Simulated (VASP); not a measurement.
Crystal: BaS.

```
Ba S
1.0
     4.44219    0.00000    0.00000
    -2.22110    3.84705    0.00000
     0.00000    0.00000    7.78946
Ba S
2 2
Direct
  0.00000 0.00000 0.00000
  0.00000 0.00000 0.50000
  0.33333 0.66667 0.25000
  0.66667 0.33333 0.75000
```

Base run:

| Property | Result |
| --- | --- |
| Program | VASP 6.6.1 |
| Functional | LDA |
| Potentials or basis | VASP PAW LDA potentials, release 64 (Ba_sv, S) |
| Cutoff | 500 eV |
| k mesh | 6 × 6 × 2 |
| Occupations | gaussian, width 0.01 eV |
| Spin | no spin polarisation |

Its results: band gap on the k mesh 2.11 eV; pressure -2.4 GPa.

Q: The run is repeated on the same cell with these changes: functional from LDA to PBE; potentials or basis from VASP PAW LDA potentials, release 64 (Ba_sv, S) to VASP PAW PBE potentials, release 64 (Ba_sv, S). What comes out?

A: Band gap on the k mesh 2.32 eV; pressure 0.8 GPa.

Caveats: spin-orbit coupling is left out, which moves the levels of the heavy elements.

A k mesh can miss the band edges.

Wall times with 4 atoms in the input: PBE single point, 68 s; LDA single point, 69 s. They ran on one MPI rank of Intel Xeon 8259CL. Launch command: `mpirun -np 1 vasp_std > vasp.out`. Each time covers all that its run computed. The hosts were shared, so the times are rough.
